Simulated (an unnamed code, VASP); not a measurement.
**Two plane-wave programs on CsH**

File INCAR:

```
PREC = Accurate ; ENCUT = 520
EDIFF = 1E-6 ; ISMEAR = 0
SIGMA = 0.02 ; LREAL = F
LASPH = T ; NELM = 100
ALGO = Normal ; ISIF = 2
LWAVE = F ; LCHARG = F
GGA = CA ; NBANDS = 18
```

KPOINTS

```
Automatic mesh
0
Gamma
  6 6 6
```

File POSCAR:

```
CsH
1.0
    3.0462570287      3.0462570287      0.0000000000
   -3.0462570287      3.0462570287      0.0000000000
    0.0000000000      0.0000000000      6.2242811912
Cs H
2 2
Direct
    0.0000000000      0.0000000000      0.0000000000
    0.5000000000      0.5000000000      0.5000000000
    0.5000000000      0.5000000000      0.0000000000
    0.0000000000      0.0000000000      0.5000000000
```

Input for the unnamed code:

```yaml
crystal:
  lattice:
    - [3.0462570287, 3.0462570287, 0.0]
    - [-3.0462570287, 3.0462570287, 0.0]
    - [0.0, 0.0, 6.2242811912]
  atoms:
    - { symbol: Cs, position: [0.0, 0.0, 0.0] }
    - { symbol: Cs, position: [0.5, 0.5, 0.5] }
    - { symbol: H, position: [0.5, 0.5, 0.0] }
    - { symbol: H, position: [0.0, 0.0, 0.5] }
basis:
  ecutwfc: 420
kpoints:
  mp_grid: { grid: [6, 6, 6] }
  band_path: { path: [VBM, CBM], npoints: 2 }
hamiltonian:
  xc: lda
scf:
  occupations: { method: gaussian, width: 0.02 }
output:
  forces: true
  stress: true
  eigenvalues: true
checkpoint:
  read: start.run
  write: ck
  compress: false
  write_wavefunctions: false
  write_every: 100000
```

Alike in both runs: task single point; functional LDA; k mesh 6 × 6 × 6; occupations gaussian, width 0.02 eV; no spin polarisation.

|  | VASP | unnamed code |
| --- | --- | --- |
| version | VASP 6.6.1 | unnamed code |
| potentials or method | VASP PAW LDA potentials, release 64 (Cs_sv, H) | scalar-relativistic, plane waves, PAW |
| plane-wave cutoff (eV) | 520 | 420 |
| valence electrons in the cell | 20 | 20 |

|  | VASP | unnamed code | unnamed code less VASP |
| --- | --- | --- | --- |
| gap on the k mesh at the Fermi level (eV) | 1.75 | 1.78 | +0.026 |
| least direct gap on the mesh (eV) | 1.75 | 1.78 | +0.026 |
| pressure (GPa) | -0.2 | -0.2 | -0.05 |
| traceless stress, the component that is largest in VASP (GPa) | -0.43 | -0.42 | +0.012 |

LDA's correlation is that of Perdew and Zunger in VASP and of Perdew and Wang (1992) in the unnamed code.

Spin-orbit coupling is off throughout.

Time and hardware:

- unnamed code: 7.2 s of wall time on 1 thread of an Arm Neoverse V1, started by `dft run input.yaml --threads 1 --pin off --max-ram 2560MiB --backend cpu --events-out ev --progress --plain --runs-dir out`.

Each time is that of a single run on a host shared with other jobs, which can slow it. A time includes anything else that the run computed. The unnamed code was a development build.
